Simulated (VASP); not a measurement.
# MgI2 (P-3m1) in VASP: a series of runs, part 2 of 2

VASP 6.6.1. Earlier steps stand in the parts before.

**3. Relaxation of the atoms, PBE**

INCAR reads:

```
SYSTEM = MgI2
PREC = Accurate ; ENCUT = 520
EDIFF = 1E-6 ; ISMEAR = 0
SIGMA = 0.05 ; LREAL = .False.
LASPH = .True. ; NELM = 60
ALGO = Normal ; ISIF = 2
LWAVE = .False. ; LCHARG = .False.
GGA = PE ; IBRION = 2
NSW = 50 ; EDIFFG = -0.01
```

KPOINTS reads:

```
Automatic mesh
0
Gamma
  6 6 4
  0 0 0
```

POSCAR reads:

```
MgI2
1.0
    4.2072027146      0.0000000000      0.0000000000
   -2.1036013573      3.6435444297      0.0000000000
    0.0000000000      0.0000000000      7.8117229395
Mg I
1 2
Direct
    0.0000000000      0.0000000000      0.0000000000
    0.3333333333      0.6666666667      0.7858667836
    0.6666666667      0.3333333333      0.2141332164
```

Potentials or basis: VASP PAW PBE potentials, release 64 (Mg, I).

Launch:

```bash
$ cat potpaw_PBE.64/Mg/POTCAR potpaw_PBE.64/I/POTCAR > POTCAR
$ mpirun -np 1 vasp_std > vasp.out
```

OUTCAR:

```text
SYSTEM = MgI2
   PREC = Accurate
   ENCUT = 520
   EDIFF = 1E-6
   ISMEAR = 0
   LREAL = .False.
   LASPH = .True.
   NELM = 60
   ISIF = 2
   GGA = PE
   IBRION = 2
   NSW = 50
   EDIFFG = -0.01

 ion  position               nearest neighbor table
   1  0.000  0.000  0.000-   2 2.95   3 2.95   2 2.95   3 2.95   3 2.95   2 2.95
   2  0.333  0.667  0.786-   1 2.95   1 2.95   1 2.95
   3  0.667  0.333  0.214-   1 2.95   1 2.95   1 2.95

  LATTYP: Found a hexagonal cell.
 ALAT       =     4.2072027146
 C/A-ratio  =     1.8567498334

  Lattice vectors:

 A1 = (   4.2072027146,   0.0000000000,   0.0000000000)
 A2 = (  -2.1036013573,   3.6435444297,   0.0000000000)
 A3 = (   0.0000000000,   0.0000000000,   7.8117229395)

Analysis of symmetry for initial positions (statically):
=====================================================================
 Subroutine PRICEL returns:
 Original cell was already a primitive cell.

 Routine SETGRP: Setting up the symmetry group for a
 hexagonal supercell.

 Subroutine GETGRP returns: Found 12 space group operations
 (whereof 12 operations were pure point group operations)
 out of a pool of 24 trial point group operations.

The static configuration has the point symmetry D_3d.

Analysis of symmetry for dynamics (positions and initial velocities):
=====================================================================
 Subroutine PRICEL returns:
 Original cell was already a primitive cell.

 Routine SETGRP: Setting up the symmetry group for a
 hexagonal supercell.

 Subroutine GETGRP returns: Found 12 space group operations
 (whereof 12 operations were pure point group operations)
 out of a pool of 24 trial point group operations.

The dynamic configuration has the point symmetry D_3d.

 Subroutine INISYM returns: Found 12 space group operations
 (whereof 12 operations are pure point group operations),
 and found     1 'primitive' translations

----------------------------------------------------------------------------------------

                                     Primitive cell

  volume of cell :     119.7469

  direct lattice vectors                    reciprocal lattice vectors
     4.207202715  0.000000000  0.000000000     0.237687620  0.137229011  0.000000000
    -2.103601357  3.643544430  0.000000000     0.000000000  0.274458023  0.000000000
     0.000000000  0.000000000  7.811722940     0.000000000  0.000000000  0.128012733

  length of vectors
     4.207202715  4.207202715  7.811722940     0.274458023  0.274458023  0.128012733

  position of ions in fractional coordinates (direct lattice)
     0.000000000  0.000000000  0.000000000
     0.333333333  0.666666667  0.785866784
     0.666666667  0.333333333  0.214133216

  ion indices of the primitive-cell ions
   primitive index   ion index
                 1           1
                 2           2
                 3           3

----------------------------------------------------------------------------------------

 KPOINTS: Automatic mesh

Automatic generation of k-mesh.
 Grid dimensions read from file:
 generate k-points for:    6    6    4

 Generating k-lattice:
[... 44 lines left out ...]
   number of dos      NEDOS =    301   number of ions     NIONS =      3
   total plane-waves  NPLWV =  61440
   dimension x,y,z NGX =    32 NGY =   32 NGZ =   60
   dimension x,y,z NGXF=    64 NGYF=   64 NGZF=  120
   ions per type =               1   2
   NGX,Y,Z   is equivalent  to a cutoff of  12.64, 12.64, 12.77 a.u.
   NGXF,Y,Z  is equivalent  to a cutoff of  25.29, 25.29, 25.54 a.u.
 SYSTEM =  MgI2
   PREC   = accura    normal or accurate (medium, high low for compatibility)
   ISTART =      0    job   : 0-new  1-cont  2-samecut
   ICHARG =      2    charge: 1-file 2-atom 10-const
   ISPIN  =      1    spin polarized calculation?
   LNONCOLLINEAR =      F non collinear calculations
   LSORBIT =      F    spin-orbit coupling
   LASPH  =      T    aspherical Exc in radial PAW
   ENCUT  =  520.0 eV  38.22 Ry    6.18 a.u.   7.82  7.82 14.52*2*pi/ulx,y,z
   NELM   =     60;   NELMIN=  2; NELMDL= -5     # of ELM steps
   EDIFF  = 0.1E-05   stopping-criterion for ELM
   LREAL  =      F    real-space projection
   EDIFFG = -.1E-01   stopping-criterion for IOM
   NSW    =     50    number of steps for IOM
   IBRION =      2    ionic relax: 0-MD 1-quasi-New 2-CG
   NFREE  =      1    steps in history (QN), initial steepest desc. (CG)
   ISIF   =      2    stress and relaxation
   ISYM   =      2    0-nonsym 1-usesym 2-fastsym
   POTIM  = 0.5000    time-step for ionic-motion
   TEBEG  =    0.0;   TEEND  =   0.0 temperature during run
   PSTRESS=    0.0 pullay stress
   NELECT =      16.0000    total number of electrons
   NUPDOWN=      -1.0000    fix difference up-down
   EMIN   =  10.00;   EMAX   =-10.00  energy-range for DOS
   EFERMI =   0.00;   METHOD = LEGACY
   ISMEAR =     0;   SIGMA  =   0.05  broadening in eV -4-tet -1-fermi 0-gaus
   EFERMI_NEDOS =   21; number of points for ismear=-14 and -15
   IALGO  =     38    algorithm
   IMIX   =      4    mixing-type and parameters
     AMIX     =   0.40;   BMIX     =  1.00
     AMIX_MAG =   1.60;   BMIX_MAG =  1.00
  volume/ion in A,a.u.               =      39.92       269.36
  Fermi-wavevector in a.u.,A,eV,Ry     =   0.836938  1.581584  9.530412  0.700466
  Thomas-Fermi vector in A             =   1.950745
   LORBIT       =      0    0 simple, 1 ext, 2 COOP (PROOUT), +10 PAW based schemes
   GGA     = PE    functional components
   LHFCALC =     F    Hartree Fock is set to
   AEXX    =    0.0000 exact exchange contribution
   IVDW    =     0    specifies the selected vdW correction
   LEPSILON=     F    determine dielectric tensor
   LRPA    =     F    only Hartree local field effects (RPA)
 conjugate gradient relaxation of ions
 non-spin polarized calculation
 Gauss-broadening in eV      SIGMA  =   0.05
  energy-cutoff  :      520.00
  volume of cell :      119.75
 maximum number of plane-waves:      3251
 NGX is ok and might be reduce to    32

 number of electron      16.0000000 magnetization

 Free energy of the ion-electron system (eV)
  ---------------------------------------------------
  ext. energy  EPLUGINS =         0.00000000
  ---------------------------------------------------
  free energy    TOTEN  =        -7.73885333 eV

  energy without entropy =       -7.73885333  energy(sigma->0) =       -7.73885333

 E-fermi :   1.1600     XC(G=0):  -7.4359

 val. band max:        0.9234085772   @ k =   0.0000   0.0000   0.0000
 cond. band min:       4.5321073792   @ k =   0.5000  -0.0000   0.5000
 fundamental gap:      3.6086988020
 Fermi energy:         1.1600229485

 k-point     1 :       0.0000    0.0000    0.0000
  band No.  band energies     occupation
      1     -10.8264      2.00000
      2     -10.2912      2.00000
      3      -2.0690      2.00000
      4       0.6379      2.00000
      5       0.6379      2.00000
      6       0.6436      2.00000
      7       0.9234      2.00000
      8       0.9234      2.00000
      9       4.6320      0.00000
     10       5.8215      0.00000
     11       7.6178      0.00000
     12       7.6179      0.00000
[... 331 lines left out ...]
 k-point    24 :       0.3333    0.3333    0.5000
  band No.  band energies     occupation
      1     -10.0747      2.00000
      2     -10.0747      2.00000
      3      -2.0638      2.00000
      4      -1.4323      2.00000
      5      -1.4323      2.00000
      6      -0.9151      2.00000
      7       0.3333      2.00000
      8       0.3333      2.00000
      9       5.5189      0.00000
     10       7.0275      0.00000
     11       7.0275      0.00000
     12       8.5363      0.00000

------------------------ aborting loop because EDIFF is reached ----------------------------------------

  FORCE on cell =-STRESS in cart. coord.  units (eV):
  Direction    XX          YY          ZZ          XY          YZ          ZX
  --------------------------------------------------------------------------------------
  -------------------------------------------------------------------------------------
  Total       -0.0360326     -0.0360326     -0.0255570      0.0000000     -0.0000000      0.0000000
  in kB       -0.4821057     -0.4821057     -0.3419447      0.0000000     -0.0000000      0.0000000
  external PRESSURE =      -0.4353854 kB  Pullay stress =       0.0000000 kB

 VOLUME and BASIS-vectors are now :
 -----------------------------------------------------------------------------
  energy-cutoff  :      520.00
  volume of cell :      119.75
      direct lattice vectors                 reciprocal lattice vectors
     4.207202715  0.000000000  0.000000000     0.237687620  0.137229011  0.000000000
    -2.103601357  3.643544430  0.000000000     0.000000000  0.274458023  0.000000000
     0.000000000  0.000000000  7.811722940     0.000000000  0.000000000  0.128012733

 POSITION                                       TOTAL-FORCE (eV/Angst)
 -----------------------------------------------------------------------------------
      0.00000      0.00000      0.00000         0.000000      0.000000      0.000000
     -0.00000      2.42903      6.13897        -0.000000     -0.000000      0.009883
      2.10360      1.21451      1.67275         0.000000      0.000000     -0.009883
 -----------------------------------------------------------------------------------
    total drift:                               -0.000000      0.000000     -0.000000

  FREE ENERGIE OF THE ION-ELECTRON SYSTEM (eV)
  ---------------------------------------------------
  free  energy   TOTEN  =        -7.7388533266 eV

  energy  without entropy=       -7.7388533266  energy(sigma->0) =       -7.73885333

 reached required accuracy - stopping structural energy minimisation
```

CONTCAR:

```text
MgI2
   1.00000000000000
     4.2072027146000002    0.0000000000000000    0.0000000000000000
    -2.1036013573000001    3.6435444296999999    0.0000000000000000
     0.0000000000000000    0.0000000000000000    7.8117229395000001
  Mg              I
     1     2
Direct
     0.0000000000000000    0.0000000000000000    0.0000000000000000
     0.3333333332999970    0.6666666667000030    0.7858667835999995
     0.6666666667000030    0.3333333332999970    0.2141332164000005

  0.00000000E+00  0.00000000E+00  0.00000000E+00
  0.00000000E+00  0.00000000E+00  0.00000000E+00
  0.00000000E+00  0.00000000E+00  0.00000000E+00
```

It took 21 s on 1 thread of AMD EPYC 9R45 (Zen 5), shared host; peak memory 0.21 GiB.

What came out:

```
Free energy                  : -7.7389 eV
Pressure after relaxing      : 0.0 GPa
Largest force after relaxing : 0.010 eV/Å
Band gap on the k mesh       : 3.61 eV (least direct gap 3.71 eV)
```

Forces in eV/Å, atoms in the order of the input:
```
Mg   0.000  0.000  0.000
I    0.000  0.000  0.010
I    0.000  0.000 -0.010
```

Final structure:
```xyz
3
Lattice="4.2072 0.0000 0.0000 -2.1036 3.6435 0.0000 0.0000 0.0000 7.8117" Properties=species:S:1:pos:R:3 pbc="T T T"
Mg    0.0000    0.0000    0.0000
I     0.0000    2.4290    6.1390
I     2.1036    1.2145    1.6727
```

Levels at points of the mesh, in eV from the valence-band top:
| k point | band 4 | band 5 | band 6 | band 7 | band 8 | band 9 | band 10 | band 11 | band 12 |
| --- | --- | --- | --- | --- | --- | --- | --- | --- | --- |
| (0.00, 0.00, 0.00) | -0.29 | -0.29 | -0.28 | 0.00 | 0.00 | 3.71 | 4.90 | 6.69 | 6.69 |
| (0.50, 0.00, 0.00) | -2.68 | -1.38 | -1.14 | -0.64 | -0.39 | 3.66 | 5.44 | 5.79 | 7.27 |
| (0.00, 0.00, 0.50) | -0.85 | -0.27 | -0.27 | -0.02 | -0.02 | 4.36 | 4.89 | 6.65 | 6.65 |
| (0.50, 0.00, 0.50) | -2.77 | -1.16 | -1.11 | -0.63 | -0.44 | 3.61 | 5.44 | 5.76 | 6.32 |

Caveat: the relaxation stopped at its first step, so nothing moved; spin-orbit coupling is left out, which moves the levels of the heavy elements; this functional lacks dispersion, which binds layers or chains, so the pressure and a relaxed spacing across them are unreliable.

**4. Relaxation of the atoms, PBE (engineering shear strain xz +0.0000, normal strain along z +0.0133)**

INCAR reads:

```
  PREC = Accurate
  ENCUT = 520
  EDIFF = 1E-6
  ISMEAR = 0
  SIGMA = 0.05
  LREAL = False
  LASPH = True
  NELM = 60
  ALGO = Normal
  ISIF = 2
  LWAVE = False
  LCHARG = False
  GGA = PE
  IBRION = 2
  NSW = 50
  EDIFFG = -0.01
```

KPOINTS reads:

```
Automatic mesh
0
Gamma
  6 6 4
```

POSCAR: that of step 3 with these lines changed.

```diff
@@ -4,3 +4,3 @@
    -2.1036013573      3.6435444297      0.0000000000
-    0.0000000000      0.0000000000      7.8117229395
+    0.0000000000      0.0000000000      7.9156188546
 Mg I
```

Launch:

```bash
$ cat potpaw_PBE.64/Mg/POTCAR potpaw_PBE.64/I/POTCAR > POTCAR
$ mpirun -np 1 vasp_std > vasp.out
```

Wall time 44 s (1 thread of AMD EPYC 9R45 (Zen 5), shared host); peak memory 0.22 GiB.

It converged, with:

| Item | Value |
| --- | --- |
| Free energy | -7.7389 eV |
| Energy gained by relaxing | 0.9 meV/atom |
| Ionic steps | 4 |
| Pressure after relaxing | 0.0 GPa |
| Band gap on the k mesh | 3.61 eV (least direct gap 3.72 eV) |

The path:
```tsv
step	energy change (eV)	largest force (eV/Å)	pressure (GPa)
1	0.0000	0.1120	-0.33
2	-0.0011	0.0872	-0.26
3	-0.0027	0.0110	-0.06
4	-0.0027	0.0001	-0.03
```

Final structure:
```yaml
crystal:
  lattice:
    - [4.20720, 0.00000, 0.00000]
    - [-2.10360, 3.64354, 0.00000]
    - [0.00000, 0.00000, 7.91562]
  atoms:
    - { symbol: Mg, position: [0.00000, 0.00000, 0.00000] }
    - { symbol: I, position: [0.33333, 0.66667, 0.78889] }
    - { symbol: I, position: [0.66667, 0.33333, 0.21111] }
```

Levels at points of the mesh, in eV from the valence-band top:
| k point | band 5 | band 6 | band 7 | band 8 | band 9 | band 10 | band 11 | band 12 |
| --- | --- | --- | --- | --- | --- | --- | --- | --- |
| (0.00, 0.00, 0.00) | -0.28 | -0.28 | 0.00 | 0.00 | 3.72 | 4.90 | 6.69 | 6.69 |
| (0.50, 0.00, 0.00) | -1.36 | -1.14 | -0.63 | -0.39 | 3.66 | 5.45 | 5.80 | 7.29 |
| (0.00, 0.00, 0.50) | -0.27 | -0.27 | -0.01 | -0.01 | 4.34 | 4.89 | 6.65 | 6.65 |
| (0.50, 0.00, 0.50) | -1.17 | -1.11 | -0.62 | -0.43 | 3.61 | 5.45 | 5.76 | 6.33 |

Caveat: the cell differs from its parent crystal (engineering shear strain xz +0.0000, normal strain along z +0.0133); spin-orbit coupling is left out, which moves the levels of the heavy elements; this functional lacks dispersion, which binds layers or chains, so the pressure and a relaxed spacing across them are unreliable.
